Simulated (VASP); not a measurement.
# CdPtC6N6 (Fm-3m) in VASP: single point with r2SCAN

Aim: the single point of CdPtC6N6 with r2SCAN.

All numbers are computed with VASP 6.6.1; they aren't measurements. Logs are shortened: lines on timing, memory, paths and dates and some standing lists are left out, and cuts for length are marked.

## 1. The cell of the first run

Symmetry: Fm-3m, No. 225, cubic system. Conventional cell: a = 10.938 Å, b = 10.938 Å, c = 10.938 Å, α = 90.00°, β = 90.00°, γ = 90.00°. Pt (site symmetry m-3m) has 6 C at 2.03 Å within 2.7 Å. Cd (site symmetry m-3m) has 6 N at 2.34 Å within 3.1 Å. Within 1.5 Å of N (site symmetry 4mm) lie 1 C at 1.10 Å. C (site symmetry 4mm) has 1 N at 1.10 Å within 1.5 Å.

## 2. Single point, r2SCAN

The input, POSCAR:

```
CdPtC6N6
1.0
    0.0000000000      5.4690000000      5.4690000000
    5.4690000000      0.0000000000      5.4690000000
    5.4690000000      5.4690000000      0.0000000000
Pt Cd N C
1 1 6 6
Direct
    0.0000000000      0.0000000000      0.0000000000
    0.5000000000      0.5000000000      0.5000000000
    0.7140000000      0.7140000000      0.2860000000
    0.2860000000      0.2860000000      0.7140000000
    0.2860000000      0.7140000000      0.7140000000
    0.7140000000      0.2860000000      0.2860000000
    0.7140000000      0.2860000000      0.7140000000
    0.2860000000      0.7140000000      0.2860000000
    0.8145000000      0.8145000000      0.1855000000
    0.1855000000      0.1855000000      0.8145000000
    0.1855000000      0.8145000000      0.8145000000
    0.8145000000      0.1855000000      0.1855000000
    0.8145000000      0.1855000000      0.8145000000
    0.1855000000      0.8145000000      0.1855000000
```

The input, INCAR.step1:

```
PREC     = Accurate       # precision mode
ENCUT    = 520            # plane-wave cutoff, eV
ISMEAR   = 0              # smearing method
SIGMA    = 0.1285         # smearing width, eV
LREAL    = False          # projectors in reciprocal space
LASPH    = True           # aspherical terms in the spheres
NELM     = 100            # most SCF steps
NBANDS   = 51             # bands
GGA      = PE             # functional
ALGO     = Normal         # electronic algorithm
EDIFF    = 1E-4           # SCF threshold, eV
LWAVE    = True           # write WAVECAR
LCHARG   = False          # write CHGCAR
```

The input, INCAR.step2:

```
PREC     = Accurate       # precision mode
ENCUT    = 520            # plane-wave cutoff, eV
EDIFF    = 1E-6           # SCF threshold, eV
ISMEAR   = 0              # smearing method
SIGMA    = 0.1285         # smearing width, eV
LREAL    = False          # projectors in reciprocal space
LASPH    = True           # aspherical terms in the spheres
NELM     = 100            # most SCF steps
ALGO     = Normal         # electronic algorithm
ISIF     = 2              # what is computed and relaxed
LWAVE    = False          # write WAVECAR
LCHARG   = False          # write CHGCAR
METAGGA  = R2SCAN         # meta-GGA
LMIXTAU  = True         
NBANDS   = 51             # bands
ISTART   = 1
```

The input, KPOINTS:

```
regular mesh
0
Gamma
  4 4 4
```

Potentials or basis: VASP PAW PBE potentials, release 64 (Pt, Cd, N, C).

Run with:

```sh
cat potpaw_PBE.64/Pt/POTCAR potpaw_PBE.64/Cd/POTCAR potpaw_PBE.64/N/POTCAR potpaw_PBE.64/C/POTCAR > POTCAR
cp INCAR.step1 INCAR
mpirun -np 1 vasp_std > vasp.out
cp INCAR.step2 INCAR
mpirun -np 1 vasp_std > vasp.out
```

OUTCAR:

```text
PREC = Accurate
   ENCUT = 520
   EDIFF = 1E-6
   ISMEAR = 0
   LREAL = False
   LASPH = True
   NELM = 100
   ISIF = 2
   METAGGA = R2SCAN
   ISTART = 1

 ion  position               nearest neighbor table
   1  0.000  0.000  0.000-   9 2.03  10 2.03  11 2.03  12 2.03  13 2.03  14 2.03
   2  0.500  0.500  0.500-   3 2.34   4 2.34   5 2.34   6 2.34   7 2.34   8 2.34
   3  0.714  0.714  0.286-   9 1.10   2 2.34
   4  0.286  0.286  0.714-  10 1.10   2 2.34
   5  0.286  0.714  0.714-  11 1.10   2 2.34
   6  0.714  0.286  0.286-  12 1.10   2 2.34
   7  0.714  0.286  0.714-  13 1.10   2 2.34
   8  0.286  0.714  0.286-  14 1.10   2 2.34
   9  0.815  0.815  0.185-   3 1.10   1 2.03
  10  0.185  0.185  0.815-   4 1.10   1 2.03
  11  0.185  0.815  0.815-   5 1.10   1 2.03
  12  0.815  0.185  0.185-   6 1.10   1 2.03
  13  0.815  0.185  0.815-   7 1.10   1 2.03
  14  0.185  0.815  0.185-   8 1.10   1 2.03

  LATTYP: Found a face centered cubic cell.
 ALAT       =    10.9380000000

  Lattice vectors:

 A1 = (   0.0000000000,   5.4690000000,   5.4690000000)
 A2 = (   5.4690000000,   0.0000000000,   5.4690000000)
 A3 = (   5.4690000000,   5.4690000000,   0.0000000000)

Analysis of symmetry for initial positions (statically):
=====================================================================
 Subroutine PRICEL returns:
 Original cell was already a primitive cell.

 Routine SETGRP: Setting up the symmetry group for a
 face centered cubic supercell.

 Subroutine GETGRP returns: Found 48 space group operations
 (whereof 48 operations were pure point group operations)
 out of a pool of 48 trial point group operations.

The static configuration has the point symmetry O_h .

Analysis of symmetry for dynamics (positions and initial velocities):
=====================================================================
 Subroutine PRICEL returns:
 Original cell was already a primitive cell.

 Routine SETGRP: Setting up the symmetry group for a
 face centered cubic supercell.

 Subroutine GETGRP returns: Found 48 space group operations
 (whereof 48 operations were pure point group operations)
 out of a pool of 48 trial point group operations.

The dynamic configuration has the point symmetry O_h .

 Subroutine INISYM returns: Found 48 space group operations
 (whereof 48 operations are pure point group operations),
 and found     1 'primitive' translations

----------------------------------------------------------------------------------------

                                     Primitive cell

  volume of cell :     327.1552

  direct lattice vectors                    reciprocal lattice vectors
     0.000000000  5.469000000  5.469000000    -0.091424392  0.091424392  0.091424392
     5.469000000  0.000000000  5.469000000     0.091424392 -0.091424392  0.091424392
     5.469000000  5.469000000  0.000000000     0.091424392  0.091424392 -0.091424392

  length of vectors
     7.734333973  7.734333973  7.734333973     0.158351692  0.158351692  0.158351692

  position of ions in fractional coordinates (direct lattice)
     0.000000000  0.000000000  0.000000000
     0.500000000  0.500000000  0.500000000
     0.714000000  0.714000000  0.286000000
     0.286000000  0.286000000  0.714000000
     0.286000000  0.714000000  0.714000000
     0.714000000  0.286000000  0.286000000
     0.714000000  0.286000000  0.714000000
     0.286000000  0.714000000  0.286000000
     0.814500000  0.814500000  0.185500000
     0.185500000  0.185500000  0.814500000
     0.185500000  0.814500000  0.814500000
     0.814500000  0.185500000  0.185500000
     0.814500000  0.185500000  0.814500000
     0.185500000  0.814500000  0.185500000

  ion indices of the primitive-cell ions
   primitive index   ion index
                 1           1
                 2           2
                 3           3
                 4           4
                 5           5
                 6           6
                 7           7
                 8           8
                 9           9
                10          10
                11          11
                12          12
                13          13
                14          14

----------------------------------------------------------------------------------------

 KPOINTS: regular mesh

Automatic generation of k-mesh.
 Grid dimensions read from file:
 generate k-points for:    4    4    4

 Generating k-lattice:

  Cartesian coordinates                     Fractional coordinates (reciprocal lattice)
    -0.022856098  0.022856098  0.022856098     0.250000000  0.000000000  0.000000000
     0.022856098 -0.022856098  0.022856098     0.000000000  0.250000000  0.000000000
     0.022856098  0.022856098 -0.022856098     0.000000000  0.000000000  0.250000000

  Length of vectors
     0.039587923  0.039587923  0.039587923

  Shift w.r.t. Gamma in fractional coordinates (k-lattice)
     0.000000000  0.000000000  0.000000000

 Subroutine IBZKPT returns following result:
 ===========================================

 Found      8 irreducible k-points:

 Following reciprocal coordinates:
            Coordinates               Weight
  0.000000  0.000000  0.000000      1.000000
  0.250000  0.000000  0.000000      8.000000
  0.500000  0.000000  0.000000      4.000000
  0.250000  0.250000  0.000000      6.000000
  0.500000  0.250000  0.000000     24.000000
 -0.250000  0.250000  0.000000     12.000000
  0.500000  0.500000  0.000000      3.000000
 -0.250000  0.500000  0.250000      6.000000
   k-points           NKPTS =      8   k-points in BZ     NKDIM =      8   number of bands    NBANDS=     51
   number of dos      NEDOS =    301   number of ions     NIONS =     14
   total plane-waves  NPLWV = 216000
   dimension x,y,z NGX =    60 NGY =   60 NGZ =   60
   dimension x,y,z NGXF=   120 NGYF=  120 NGZF=  120
   ions per type =               1   1   6   6
   NGX,Y,Z   is equivalent  to a cutoff of  12.90, 12.90, 12.90 a.u.
   NGXF,Y,Z  is equivalent  to a cutoff of  25.79, 25.79, 25.79 a.u.
 SYSTEM =  unknown system
   PREC   = accura    normal or accurate (medium, high low for compatibility)
   ISTART =      1    job   : 0-new  1-cont  2-samecut
   ICHARG =      0    charge: 1-file 2-atom 10-const
   ISPIN  =      1    spin polarized calculation?
   LNONCOLLINEAR =      F non collinear calculations
   LSORBIT =      F    spin-orbit coupling
   LASPH  =      T    aspherical Exc in radial PAW
   ENCUT  =  520.0 eV  38.22 Ry    6.18 a.u.  14.38 14.38 14.38*2*pi/ulx,y,z
   NELM   =    100;   NELMIN=  2; NELMDL=  0     # of ELM steps
   EDIFF  = 0.1E-05   stopping-criterion for ELM
   LREAL  =      F    real-space projection
   EDIFFG = 0.1E-04   stopping-criterion for IOM
   NSW    =      0    number of steps for IOM
   IBRION =     -1    ionic relax: 0-MD 1-quasi-New 2-CG
   NFREE  =      0    steps in history (QN), initial steepest desc. (CG)
   ISIF   =      2    stress and relaxation
   ISYM   =      2    0-nonsym 1-usesym 2-fastsym
   POTIM  = 0.5000    time-step for ionic-motion
   TEBEG  =    0.0;   TEEND  =   0.0 temperature during run
   PSTRESS=    0.0 pullay stress
   NELECT =      76.0000    total number of electrons
   NUPDOWN=      -1.0000    fix difference up-down
   EMIN   =  10.00;   EMAX   =-10.00  energy-range for DOS
   EFERMI =   0.00;   METHOD = LEGACY
   ISMEAR =     0;   SIGMA  =   0.13  broadening in eV -4-tet -1-fermi 0-gaus
   EFERMI_NEDOS =   21; number of points for ismear=-14 and -15
   IALGO  =     38    algorithm
   IMIX   =      4    mixing-type and parameters
     AMIX     =   0.40;   BMIX     =  1.00
     AMIX_MAG =   1.60;   BMIX_MAG =  1.00
  volume/ion in A,a.u.               =      23.37       157.70
  Fermi-wavevector in a.u.,A,eV,Ry     =   1.006379  1.901780 13.779955  1.012798
  Thomas-Fermi vector in A             =   2.139117
   LORBIT       =      0    0 simple, 1 ext, 2 COOP (PROOUT), +10 PAW based schemes
   METAGGA = R2SCAN    functional components
   LHFCALC =     F    Hartree Fock is set to
   AEXX    =    0.0000 exact exchange contribution
   IVDW    =     0    specifies the selected vdW correction
   LEPSILON=     F    determine dielectric tensor
   LRPA    =     F    only Hartree local field effects (RPA)
 non-spin polarized calculation
 Gauss-broadening in eV      SIGMA  =   0.13
  energy-cutoff  :      520.00
  volume of cell :      327.16
 maximum number of plane-waves:      8836
 NGX is ok and might be reduce to    60
   NGX = 29   NGY = 29   NGZ = 29

 number of electron      76.0000003 magnetization

 Free energy of the ion-electron system (eV)
  ---------------------------------------------------
  ext. energy  EPLUGINS =         0.00000000
  ---------------------------------------------------
  free energy    TOTEN  =      -180.12896101 eV

  energy without entropy =     -180.12896101  energy(sigma->0) =     -180.12896101

 E-fermi :  -3.9789     XC(G=0):  -6.6371

 val. band max:       -4.6293450168   @ k =   0.5000   0.0000   0.0000
 cond. band min:       1.1677733916   @ k =   0.5000   0.5000   0.0000
 fundamental gap:      5.7971184084
 Fermi energy:        -3.9788662945

 k-point     1 :       0.0000    0.0000    0.0000
  band No.  band energies     occupation
      1     -21.3063      2.00000
      2     -21.1737      2.00000
      3     -21.1737      2.00000
      4     -21.1737      2.00000
      5     -21.1476      2.00000
      6     -21.1476      2.00000
[... 42 lines left out ...]
     49       4.1028      0.00000
     50       4.1028      0.00000
[... 369 lines left out ...]
     49       4.0756      0.00000
     50       4.5868      0.00000
 [bands above 50 left out]

------------------------ aborting loop because EDIFF is reached ----------------------------------------

  FORCE on cell =-STRESS in cart. coord.  units (eV):
  Direction    XX          YY          ZZ          XY          YZ          ZX
  --------------------------------------------------------------------------------------
  -------------------------------------------------------------------------------------
  Total       16.7481276     16.7481276     16.7481276     -0.0000000     -0.0000000     -0.0000000
  in kB       82.0206255     82.0206255     82.0206255     -0.0000000     -0.0000000     -0.0000000
  external PRESSURE =      82.0206255 kB  Pullay stress =       0.0000000 kB

 VOLUME and BASIS-vectors are now :
 -----------------------------------------------------------------------------
  energy-cutoff  :      520.00
  volume of cell :      327.16
      direct lattice vectors                 reciprocal lattice vectors
     0.000000000  5.469000000  5.469000000    -0.091424392  0.091424392  0.091424392
     5.469000000  0.000000000  5.469000000     0.091424392 -0.091424392  0.091424392
     5.469000000  5.469000000  0.000000000     0.091424392  0.091424392 -0.091424392

 POSITION                                       TOTAL-FORCE (eV/Angst)
 -----------------------------------------------------------------------------------
      0.00000      0.00000      0.00000         0.000000     -0.000000      0.000000
      5.46900      5.46900      5.46900         0.000000     -0.000000      0.000000
      5.46900      5.46900      7.80973         0.000000     -0.000000     -8.573735
      5.46900      5.46900      3.12827         0.000000     -0.000000      8.573735
      7.80973      5.46900      5.46900        -8.573735     -0.000000      0.000000
      3.12827      5.46900      5.46900         8.573735     -0.000000      0.000000
      5.46900      7.80973      5.46900         0.000000     -8.573735      0.000000
      5.46900      3.12827      5.46900         0.000000      8.573735      0.000000
      5.46900      5.46900      8.90900         0.000000     -0.000000      8.951934
      5.46900      5.46900      2.02900         0.000000     -0.000000     -8.951934
      8.90900      5.46900      5.46900         8.951934     -0.000000      0.000000
      2.02900      5.46900      5.46900        -8.951934     -0.000000      0.000000
      5.46900      8.90900      5.46900         0.000000      8.951934      0.000000
      5.46900      2.02900      5.46900         0.000000     -8.951934      0.000000
 -----------------------------------------------------------------------------------
    total drift:                               -0.000000     -0.000000      0.000000

  FREE ENERGIE OF THE ION-ELECTRON SYSTEM (eV)
  ---------------------------------------------------
  free  energy   TOTEN  =      -180.1289610069 eV

  energy  without entropy=     -180.1289610069  energy(sigma->0) =     -180.12896101
```

Wall time 11 min (1 thread of Intel Xeon Platinum 8488C (Sapphire Rapids), shared host); peak memory 0.62 GiB.

Results:

```
Free energy            : -180.1290 eV
Pressure               : 8.2 GPa
Largest force          : 8.952 eV/Å
Band gap on the k mesh : 5.80 eV (least direct gap 5.97 eV)
```

Forces on the atoms (eV/Å):
```
Pt   0.000  0.000  0.000
Cd   0.000  0.000  0.000
N    0.000  0.000 -8.574
N    0.000  0.000  8.574
N   -8.574  0.000  0.000
N    8.574  0.000  0.000
N    0.000 -8.574  0.000
N    0.000  8.574  0.000
C    0.000  0.000  8.952
C    0.000  0.000 -8.952
C    8.952  0.000  0.000
C   -8.952  0.000  0.000
C    0.000  8.952  0.000
C    0.000 -8.952  0.000
```

Caveat: the cell stands under pressure; the PAW data sets were made with another functional, which shifts forces and pressure a little; spin-orbit coupling is left out, which moves the levels of the heavy elements.
